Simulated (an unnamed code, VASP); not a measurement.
# MoH6 in VASP and in the unnamed code

The input INCAR:

```
SYSTEM = MoH6
PREC = Accurate ; ENCUT = 520
EDIFF = 1E-6 ; ISMEAR = 0
SIGMA = 0.1 ; LREAL = .False.
LASPH = .True. ; NELM = 150
ALGO = Fast ; ISIF = 2
LWAVE = .False. ; LCHARG = .False.
ISPIN = 2 ; MAGMOM = 0 0 0 0 0 0 1
LORBIT = 11 ; LMAXMIX = 4
GGA = PE ; NBANDS = 23
```

KPOINTS

```
Automatic mesh
0
Gamma
  6 6 6
  0 0 0
```

The input POSCAR:

```
MoH6
1.0
    0.0000000000      2.8436449836      6.0813547812
    1.6370589789      0.0000000000      6.0813547812
    1.6370589789      2.8436449836      0.0000000000
H Mo
6 1
Direct
    0.5831352269      0.9168647731      0.5831352269
    0.9168647731      0.5831352269      0.9168647731
    0.2534623281      0.9551751485      0.3505469640
    0.3505469640      0.4408155594      0.2534623281
    0.9551751485      0.2534623281      0.4408155594
    0.4408155594      0.3505469640      0.9551751485
    0.2500000000      0.2500000000      0.2500000000
```

Input for the unnamed code:

```yaml
crystal:
  lattice:
    - [0.0, 2.8436449836, 6.0813547812]
    - [1.6370589789, 0.0, 6.0813547812]
    - [1.6370589789, 2.8436449836, 0.0]
  atoms:
    - { symbol: H, position: [0.5831352269, 0.9168647731, 0.5831352269] }
    - { symbol: H, position: [0.9168647731, 0.5831352269, 0.9168647731] }
    - { symbol: H, position: [0.2534623281, 0.9551751485, 0.350546964] }
    - { symbol: H, position: [0.350546964, 0.4408155594, 0.2534623281] }
    - { symbol: H, position: [0.9551751485, 0.2534623281, 0.4408155594] }
    - { symbol: H, position: [0.4408155594, 0.350546964, 0.9551751485] }
    - { symbol: Mo, position: [0.25, 0.25, 0.25], spin: 1.0 }
basis:
  ecutwfc: 420
kpoints:
  mp_grid: { grid: [6, 6, 6] }
hamiltonian:
  xc: pbe
scf:
  occupations: { method: gaussian, width: 0.1 }
  lower_state_search: "off"
output:
  forces: true
  stress: true
  eigenvalues: true
  populations: true
magnetization:
  spin_polarized: true
```

Alike in both runs: task single point; functional PBE; k mesh 6 × 6 × 6; occupations gaussian, width 0.1 eV; collinear spin.

|  | VASP | unnamed code |
| --- | --- | --- |
| version | VASP 6.6.1 | unnamed code |
| potentials or method | VASP PAW PBE potentials, release 64 (H, Mo_sv) | scalar-relativistic, plane waves, PAW |
| plane-wave cutoff (eV) | 520 | 420 |
| valence electrons in the cell | 20 | 20 |

```csv
,VASP,unnamed code,unnamed code less VASP
gap on the k mesh at the Fermi level (eV),none,none,-
pressure (GPa),0.0,0.1,+0.08
"traceless stress, the component that is largest in VASP (GPa)",0.29,0.27,-0.018
rms of the force components (eV/Å),0.015,0.013,-0.0025
net moment per atom (μB),0.00,0.00,0.000
```

Atom by atom the forces differ by 0.004 eV/Å (rms over components). A gap of «none» marks a metal or a gap that the smearing closes. The unnamed code's warnings: seeded moment not kept.

The k mesh is coarse, so the values compare programs but aren't converged.

Run times:

- unnamed code: 17 s of wall time on 1 thread of an Intel Xeon at 2.7 GHz, started by `dft run input.yaml --threads 1 --pin off --max-ram 2560MiB --backend cpu --events-out ev --progress --plain --runs-dir out`.

Each run was timed once on a shared host, so it is rough. A run may also have computed things that aren't shown. The unnamed code was a development build.
